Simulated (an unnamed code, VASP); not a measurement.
## Two plane-wave programs on H18C8N4O5

```xyz
35
Lattice="5.1652 -2.4438 0.0269 5.1652 2.4438 0.0269 -0.1619 0.0000 11.4847" Properties=species:S:1:pos:R:3 pbc="T T T"
H     5.5064   -1.0447    8.8370
H     4.6621   -1.0447    2.7015
H     4.8813   -2.1943    6.9412
H     5.2872   -2.1943    4.5972
H     1.2189    0.2207   10.8660
H     8.9495    0.2207    0.6725
H     6.6389    1.3272    9.9758
H     3.5295    1.3272    1.5627
H     2.2641    0.3407    9.5180
H     7.9043    0.3407    2.0205
H     6.4545    0.9745    6.1110
H     3.7139    0.9745    5.4275
H     7.1372    0.7352    7.7349
H     3.0312    0.7352    3.8036
H     2.2083   -0.1614    6.8654
H     7.9601   -0.1614    4.6731
H     5.7734   -0.3637    0.4989
H     4.3951   -0.3637   11.0396
C     9.2106   -0.0442    9.5646
C     0.9579   -0.0442    1.9739
C     5.4249   -2.1274    8.9810
C     4.7435   -2.1274    2.5575
C     5.3798    2.0128    7.6559
C     4.7887    2.0128    3.8826
C     6.6610    1.4671    7.0694
C     3.5074    1.4671    4.4691
N     3.5243    1.3760    8.8975
N     6.6441    1.3760    2.6409
N     1.3567   -0.0968    9.8688
N     8.8118   -0.0968    1.6696
O     4.4619    0.9102    7.9092
O     5.7065    0.9102    3.6293
O     8.6395    0.5999   10.5110
O     1.5290    0.5999    1.0275
O     5.1652    0.2544    0.0269
```

Alike in both runs: functional PBE; dispersion D3(BJ); k mesh 4 × 4 × 2; occupations gaussian, width 0.02 eV; no spin polarisation.

The unnamed code relaxed the structure, and its values are those at the end. VASP's run is a single point on that final structure, the one shown.

```csv
,VASP,unnamed code
version,VASP 6.6.1,unnamed code
potentials or method,"VASP PAW PBE potentials, release 64 (H, C, N, O)","scalar-relativistic, plane waves, PAW"
plane-wave cutoff (eV),520,420
valence electrons in the cell,100,100
```

|  | VASP | unnamed code | unnamed code less VASP |
| --- | --- | --- | --- |
| gap on the k mesh at the Fermi level (eV) | 3.69 | 3.69 | +0.002 |
| least direct gap on the mesh (eV) | 3.78 | 3.78 | +0.002 |
| pressure (GPa) | 0.2 | 0.0 | -0.21 |
| rms of the force components (eV/Å) | 0.064 | 0.002 | -0.0623 |

Cost of the runs:

|  | unnamed code | VASP |
| --- | --- | --- |
| wall time | 34 s | not given |
| run on | 8 threads | 1 core |
| processor | Arm Neoverse V1 | Intel Xeon Platinum 8488C (Sapphire Rapids) |
| launch command | `dft run input.yaml --threads 8 --pin off --max-ram 16384MiB --backend cpu --events-out ev --progress --plain --runs-dir out` | `mpirun -np 1 vasp_std > vasp.out` |

Each time is that of a single run on a host shared with other jobs, which can slow it. The unnamed code's time covers its whole relaxation, of 6 steps. The unnamed code was a development build.
